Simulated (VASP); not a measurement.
# Cu in VASP: further runs, part 3 of 3

VASP 6.6.1.

## 5. Single point, PBE (biaxial strain in the a-b plane: -4.0 %)

Contents of INCAR:

```
ALGO = Fast
EDIFF = 1E-7
ENCUT = 520
GGA = PE
ISIF = 2
ISMEAR = 0
LASPH = T
LCHARG = F
LREAL = F
LWAVE = F
NBANDS = 18
NELM = 100
PREC = Accurate
SIGMA = 0.1
```

Contents of KPOINTS:

```
k-points
0
Gamma
  20 20 14
```

Contents of POSCAR:

```
Cu
1.0
    1.7423053489      1.7423053489      0.0000000000
   -1.7423053489      1.7423053489      0.0000000000
    0.0000000000      0.0000000000      3.7169180776
Cu
2
Direct
    0.0000000000      0.0000000000      0.0000000000
    0.5000000000      0.5000000000      0.5000000000
```

Potentials or basis: VASP PAW PBE potentials, release 64 (Cu).

Run with:

```sh
> cat potpaw_PBE.64/Cu/POTCAR > POTCAR
> mpirun -np 1 vasp_std > vasp.out
```

OUTCAR:

```text
EDIFF = 1E-7
   ENCUT = 520
   GGA = PE
   ISIF = 2
   ISMEAR = 0
   LASPH = T
   LREAL = F
   NELM = 100
   PREC = Accurate

 ion  position               nearest neighbor table
   1  0.000  0.000  0.000-   2 2.55   2 2.55   2 2.55   2 2.55   2 2.55   2 2.55   2 2.55   2 2.55

   2  0.500  0.500  0.500-   1 2.55   1 2.55   1 2.55   1 2.55   1 2.55   1 2.55   1 2.55   1 2.55

  LATTYP: Found a simple tetragonal cell.
 ALAT       =     2.4639918542
 C/A-ratio  =     1.5084944665

  Lattice vectors:

 A1 = (   1.7423053489,   1.7423053489,   0.0000000000)
 A2 = (  -1.7423053489,   1.7423053489,   0.0000000000)
 A3 = (   0.0000000000,   0.0000000000,   3.7169180776)

Analysis of symmetry for initial positions (statically):
=====================================================================
 Subroutine PRICEL returns following result:

  LATTYP: Found a body centered tetragonal cell.
 ALAT       =     2.4639918542
 C/A-ratio  =     1.5084944665

  Lattice vectors:

 A1 = (   1.7423053489,   0.0000000000,  -1.8584590388)
 A2 = (  -1.7423053489,   0.0000000000,  -1.8584590388)
 A3 = (   0.0000000000,   1.7423053489,   1.8584590388)

   2 primitive cells build up your supercell.

 Routine SETGRP: Setting up the symmetry group for a
 simple tetragonal supercell.

 Subroutine GETGRP returns: Found 16 space group operations
 (whereof 16 operations were pure point group operations)
 out of a pool of 16 trial point group operations.

The static configuration has the point symmetry D_4h.

Analysis of symmetry for dynamics (positions and initial velocities):
=====================================================================
 Subroutine PRICEL returns following result:

  LATTYP: Found a body centered tetragonal cell.
 ALAT       =     2.4639918542
 C/A-ratio  =     1.5084944665
[... 122 lines left out ...]
   POTIM  = 0.5000    time-step for ionic-motion
   TEBEG  =    0.0;   TEEND  =   0.0 temperature during run
   PSTRESS=    0.0 pullay stress
   NELECT =      22.0000    total number of electrons
   NUPDOWN=      -1.0000    fix difference up-down
   EMIN   =  10.00;   EMAX   =-10.00  energy-range for DOS
   EFERMI =   0.00;   METHOD = LEGACY
   ISMEAR =     0;   SIGMA  =   0.10  broadening in eV -4-tet -1-fermi 0-gaus
   EFERMI_NEDOS =   21; number of points for ismear=-14 and -15
   IALGO  =     68    algorithm
   IMIX   =      4    mixing-type and parameters
     AMIX     =   0.40;   BMIX     =  1.00
     AMIX_MAG =   1.60;   BMIX_MAG =  1.00
  volume/ion in A,a.u.               =      11.28        76.14
  Fermi-wavevector in a.u.,A,eV,Ry     =   1.623287  3.067567 35.852162  2.635060
  Thomas-Fermi vector in A             =   2.716761
   LORBIT       =      0    0 simple, 1 ext, 2 COOP (PROOUT), +10 PAW based schemes
   GGA     = PE    functional components
   LHFCALC =     F    Hartree Fock is set to
   AEXX    =    0.0000 exact exchange contribution
   IVDW    =     0    specifies the selected vdW correction
   LEPSILON=     F    determine dielectric tensor
   LRPA    =     F    only Hartree local field effects (RPA)
 non-spin polarized calculation
 RMM-DIIS sequential band-by-band and
 Gauss-broadening in eV      SIGMA  =   0.10
  energy-cutoff  :      520.00
  volume of cell :       22.57
 maximum number of plane-waves:       649
   NGX =  9   NGY =  9   NGZ = 13

 number of electron      21.9999961 magnetization

 Free energy of the ion-electron system (eV)
  ---------------------------------------------------
  ext. energy  EPLUGINS =         0.00000000
  ---------------------------------------------------
  free energy    TOTEN  =        -7.39819676 eV

  energy without entropy =       -7.39439359  energy(sigma->0) =       -7.39629517

 E-fermi :   8.1770     XC(G=0): -12.9929

 val. band max:        8.1746832286   @ k =   0.4000   0.1000   0.4286
 cond. band min:       8.1770898320   @ k =   0.5000   0.1000   0.0000
 fundamental gap:      0.0024066034
 Fermi energy:         8.1770482671

 k-point     1 :       0.0000    0.0000    0.0000
  band No.  band energies     occupation
      1      -1.5383      2.00000
      2       2.9487      2.00000
      3       3.5139      2.00000
      4       4.7682      2.00000
      5       5.1171      2.00000
      6       5.1171      2.00000
[... 481 lines left out ...]
      5       5.0689      2.00000
      6       5.1593      2.00000
[... 10 lines left out ...]
     17      27.7185      0.00000
     18      31.0304      0.00000

 [... further k-points ...]
[... 5 lines left out ...]
  --------------------------------------------------------------------------------------
  -------------------------------------------------------------------------------------
  Total        1.6960062      1.6960062      0.9303471      0.0000000      0.0000000     -0.0000000
  in kB      120.4138622    120.4138622     66.0532292      0.0000000      0.0000000     -0.0000000
  external PRESSURE =     102.2936512 kB  Pullay stress =       0.0000000 kB

 VOLUME and BASIS-vectors are now :
 -----------------------------------------------------------------------------
  energy-cutoff  :      520.00
  volume of cell :       22.57
      direct lattice vectors                 reciprocal lattice vectors
     1.742305349  1.742305349  0.000000000     0.286976103  0.286976103  0.000000000
    -1.742305349  1.742305349  0.000000000    -0.286976103  0.286976103  0.000000000
     0.000000000  0.000000000  3.716918078     0.000000000  0.000000000  0.269040097

 POSITION                                       TOTAL-FORCE (eV/Angst)
 -----------------------------------------------------------------------------------
      0.00000      0.00000      0.00000        -0.000000      0.000000     -0.000000
      0.00000      1.74231      1.85846         0.000000     -0.000000      0.000000
 -----------------------------------------------------------------------------------
    total drift:                                0.000000     -0.000000     -0.000000

  FREE ENERGIE OF THE ION-ELECTRON SYSTEM (eV)
  ---------------------------------------------------
  free  energy   TOTEN  =        -7.3981967585 eV

  energy  without entropy=       -7.3943935911  energy(sigma->0) =       -7.39629517
```

OSZICAR:

```text
N       E                     dE             d eps       ncg     rms          rms(c)
DAV:   1     0.122103530829E+03    0.12210E+03   -0.10726E+04 21132   0.222E+03
DAV:   2    -0.281752278070E+01   -0.12492E+03   -0.11851E+03 19052   0.291E+02
DAV:   3    -0.916895044939E+01   -0.63514E+01   -0.61205E+01 21096   0.880E+01
DAV:   4    -0.923931505623E+01   -0.70365E-01   -0.70312E-01 21974   0.992E+00
DAV:   5    -0.924027881880E+01   -0.96376E-03   -0.96373E-03 22858   0.999E-01    0.109E+01
RMM:   6    -0.800851637211E+01    0.12318E+01   -0.10183E+01 22219   0.564E+01    0.579E+00
RMM:   7    -0.742489663012E+01    0.58362E+00   -0.17100E+00 22028   0.240E+01    0.152E+00
RMM:   8    -0.740110458514E+01    0.23792E-01   -0.63248E-02 22782   0.231E+00    0.459E-01
RMM:   9    -0.739779799730E+01    0.33066E-02   -0.19001E-02 22909   0.261E+00    0.653E-02
RMM:  10    -0.739818018515E+01   -0.38219E-03   -0.31745E-03 24642   0.519E-01    0.193E-02
RMM:  11    -0.739819625320E+01   -0.16068E-04   -0.44665E-04 23422   0.353E-01    0.335E-02
RMM:  12    -0.739819463684E+01    0.16164E-05   -0.13453E-04 25148   0.147E-01    0.124E-02
RMM:  13    -0.739819802310E+01   -0.33863E-05   -0.36068E-05 24317   0.563E-02    0.877E-03
RMM:  14    -0.739819831057E+01   -0.28746E-06   -0.56144E-06 23719   0.213E-02    0.871E-03
RMM:  15    -0.739819691009E+01    0.14005E-05   -0.30165E-06 22741   0.285E-02    0.508E-04
RMM:  16    -0.739819677707E+01    0.13301E-06   -0.37809E-07 15075   0.544E-03    0.766E-04
RMM:  17    -0.739819675851E+01    0.18562E-07   -0.46057E-08 11900   0.291E-03
   1 F= -.73981968E+01 E0= -.73962952E+01  d E =-.380317E-02
```

stdout:

```text
POSCAR found type information on POSCAR Cu
 POSCAR found :  1 types and       2 ions
[... 28 lines left out ...]
 num prob  num prob  num prob  num prob  num prob  num prob  num prob  num prob WARNING in EDDRMM: call to ZHEGV failed, returncode =   8  4     16
 num prob  num prob  num prob  num prob  num prob  num prob  num prob  num prob  num prob  num prob  num prob  num prob  num prob  num prob  num prob  num prob  num prob  num prob  num prob  num prob  num prob  num prob  num prob RMM:  16    -0.739819677707E+01    0.13301E-06   -0.37809E-07 15075   0.544E-03    0.766E-04
 num prob  num prob  num prob  num prob  num prob  num prob  num prob WARNING in EDDRMM: call to ZHEGV failed, returncode =   6  3     18
 num prob  num prob  num prob  num prob  num prob  num prob  num prob  num prob  num prob  num prob  num prob  num prob  num prob  num prob  num prob  num prob  num prob  num prob  num prob RMM:  17    -0.739819675851E+01    0.18562E-07   -0.46057E-08 11900   0.291E-03
```

Wall time 5 min (1 thread of AMD EPYC 7R43 (Zen 3), shared host); peak memory 0.24 GiB.

Results:

| Item | Value |
| --- | --- |
| Free energy | -7.3982 eV |
| Pressure | 10.2 GPa |
| Band gap on the k mesh | zero (bands 11 and 12 overlap by 8.35 eV) |

Levels at points of the mesh, in eV from the Fermi level:
| k point | band 9 | band 10 | band 11 | band 12 | band 13 | band 14 |
| --- | --- | --- | --- | --- | --- | --- |
| (0.00, 0.00, 0.00) | -1.69 | -1.56 | -1.56 | 0.55 | 6.31 | 14.50 |
| (0.50, 0.00, 0.00) | -2.23 | -2.23 | -0.10 | -0.10 | 9.42 | 9.42 |
| (0.50, 0.50, 0.00) | -1.42 | -1.42 | 1.95 | 1.95 | 8.01 | 8.01 |
| (0.00, 0.00, 0.50) | -2.39 | -2.39 | -1.92 | -1.92 | 16.99 | 16.99 |
| (0.50, 0.00, 0.50) | -1.63 | -1.63 | -1.14 | -1.14 | 4.00 | 4.00 |
| (0.50, 0.50, 0.50) | -1.42 | -1.42 | 6.44 | 6.44 | 6.44 | 6.44 |

Caveat: the cell differs from its parent crystal (biaxial strain in the a-b plane: -4.0 %); the stress differs along the axes, from 7 to 12 GPa.

## 6. The runs side by side

```tsv
cell	further INCAR settings	gap on the mesh (eV)	pressure (GPa)
a = 2.515, b = 2.565, c = 3.677 Å, 2 atoms	ALGO = Fast; EDIFF = 1e-06; NBANDS = 18	none	2.3
a = 2.515, b = 2.565, c = 3.677 Å, 2 atoms	ALGO = Fast; EDIFF = 1e-07; NBANDS = 18	none	2.2
a = 2.413, b = 2.413, c = 3.760 Å, 2 atoms	ALGO = Fast; EDIFF = 1e-06; NBANDS = 18	none	17.8
a = 2.464, b = 2.464, c = 3.717 Å, 2 atoms	ALGO = Fast; EDIFF = 1e-07; NBANDS = 18	none	10.2
```

Alike in all rows: task single point; level PBE; potentials or basis VASP PAW PBE potentials, release 64 (Cu); no spin polarisation; k mesh 20 × 20 × 14; cutoff (eV) 520; smearing gaussian 0.1 eV.

Caveats: the stress differs along the axes, from 11 to 21 GPa (at least some runs); the stress differs along the axes, from 7 to 12 GPa (at least some runs).

Absolute energies hang on the potentials; compare differences alone.
